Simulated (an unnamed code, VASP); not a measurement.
## Ca2C: VASP beside the unnamed code

File INCAR:

```
PREC = Accurate
ENCUT = 520
EDIFF = 1E-6
ISMEAR = -1
SIGMA = 0.02
LREAL = False
LASPH = True
NELM = 60
ALGO = Normal
ISIF = 2
LWAVE = False
LCHARG = True
GGA = PE
LELF = True
LVHAR = True
NBANDS = 19
```

File KPOINTS:

```
Automatic mesh
0
Gamma
  8 8 8
```

Contents of POSCAR:

```
Ca2C
1.0
    0.0000000000      3.1285803966      3.1285803966
    3.1285803966      0.0000000000      3.1285803966
    3.1285803966      3.1285803966      0.0000000000
C Ca
1 2
Direct
    0.0000000000      0.0000000000      0.0000000000
    0.2500000000      0.2500000000      0.2500000000
    0.7500000000      0.7500000000      0.7500000000
```

Input for the unnamed code:

```yaml
crystal:
  lattice:
    - [0.0, 3.1285803966, 3.1285803966]
    - [3.1285803966, 0.0, 3.1285803966]
    - [3.1285803966, 3.1285803966, 0.0]
  atoms:
    - { symbol: C, position: [0.0, 0.0, 0.0] }
    - { symbol: Ca, position: [0.25, 0.25, 0.25] }
    - { symbol: Ca, position: [0.75, 0.75, 0.75] }
kpoints:
  mp_grid: { grid: [8, 8, 8] }
  band_path:
    path:
      - [0.0, 0.0, 0.0]
      - [0.5, 0.0, 0.5]
      - [0.625, 0.25, 0.625]
      - [0.375, 0.375, 0.75]
      - [0.5, 0.5, 0.5]
      - [0.5, 0.25, 0.75]
      - [0.0, 0.5, 0.5]
    npoints: 1
hamiltonian:
  xc: pbe
scf:
  occupations: { method: fermi_dirac, width: 0.02 }
  n_extra_bands: 4
output:
  forces: true
  stress: true
  eigenvalues: true
```

Alike in both runs: task single point; functional PBE; k mesh 8 × 8 × 8; occupations fermi-dirac, width 0.02 eV; no spin polarisation.

```csv
,VASP,unnamed code
version,VASP 6.6.1,unnamed code
potentials or method,"VASP PAW PBE potentials, release 64 (C, Ca_sv)","plane waves, PAW"
plane-wave cutoff (eV),520,420
valence electrons in the cell,24,24
```

VASP gave:

- pressure (GPa): 0.9

Task: Estimate the unnamed code's values.

Result: Pressure (GPa): 0.7.

Run times:

|  | VASP | unnamed code |
| --- | --- | --- |
| wall time | not given | 1.9 s |
| run on | 1 core | 2 threads |
| processor | AMD EPYC 7R43 (Zen 3) | Arm Neoverse V1 |
| launch command | `mpirun -np 1 vasp_std > vasp.out` | `dft run input.yaml --threads 2 --pin off --max-ram 2211MiB --backend cpu --events-out ev --progress --plain --runs-dir out` |

Each time is that of a single run on a shared host, so it is rough. A time includes anything else that the run computed. The unnamed code was a development build.
